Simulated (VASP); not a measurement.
Input of a VASP 6.6.1 run:

INCAR

```
SYSTEM = BaTiO3
ALGO     = Normal         ! electronic algorithm
EDIFF    = 1E-6           ! SCF threshold, eV
ENCUT    = 520            ! plane-wave cutoff, eV
GGA      = PE             ! functional
ISIF     = 2              ! what is computed and relaxed
ISMEAR   = 0              ! smearing method
LASPH    = .True.         ! aspherical terms in the spheres
LCHARG   = .False.        ! write CHGCAR
LDAU     = .True.         ! DFT+U
LDAUJ    = 0 0 0        
LDAUL    = -1 2 -1        ! shell
LDAUPRINT= 1            
LDAUTYPE = 2            
LDAUU    = 0 4 0          ! U, eV
LMAXMIX  = 4              ! l up to which the mixer works
LREAL    = .False.        ! projectors in reciprocal space
LWAVE    = .False.        ! write WAVECAR
NBANDS   = 28             ! bands
NELM     = 150            ! most SCF steps
PREC     = Accurate       ! precision mode
SIGMA    = 0.02           ! smearing width, eV
```

File KPOINTS:

```
k-points
0
Gamma
  8 8 8
  0 0 0
```

The input POSCAR:

```
BaTiO3
1.0
    4.0112014463      0.0000000000      0.0000000000
    0.0000000000      4.0112014463      0.0000000000
    0.0000000000      0.0000000000      4.1267667867
Ba Ti O
1 1 3
Direct
    0.0000000000      0.0000000000     -0.0044913172
    0.5000000000      0.5000000000      0.4811993323
    0.5000000000      0.5000000000      0.0315330395
    0.5000000000      0.0000000000      0.5173794727
    0.0000000000      0.5000000000      0.5173794727
```

Potentials or basis: VASP PAW PBE potentials, release 64 (Ba_sv, Ti_sv, O).

The run is started by

```bash
$ cat potpaw_PBE.64/Ba_sv/POTCAR potpaw_PBE.64/Ti_sv/POTCAR potpaw_PBE.64/O/POTCAR > POTCAR
$ mpirun -np 1 vasp_std > vasp.out
```

Question: What does it give for the largest force?

Answer: 0.570 eV/Å.

Question: What does it give for the pressure?

Answer: 3.5 GPa.

Eigenvalues of the final occupation matrices:
```
    site  spin  trace               eigenvalues
site 2 d     1   0.80  0.10 0.11 0.11 0.23 0.25
site 2 d     2   0.80  0.10 0.11 0.11 0.23 0.25
```

Caveat: the cell stands under pressure; spin-orbit coupling is left out, which moves the levels of the heavy elements.

Run time: a run of the PBE+U single point behind this (5 atoms in its input) took 63 s on one MPI rank of Intel Xeon 6975P-C (Granite Rapids). The host was shared, so the time is rough.
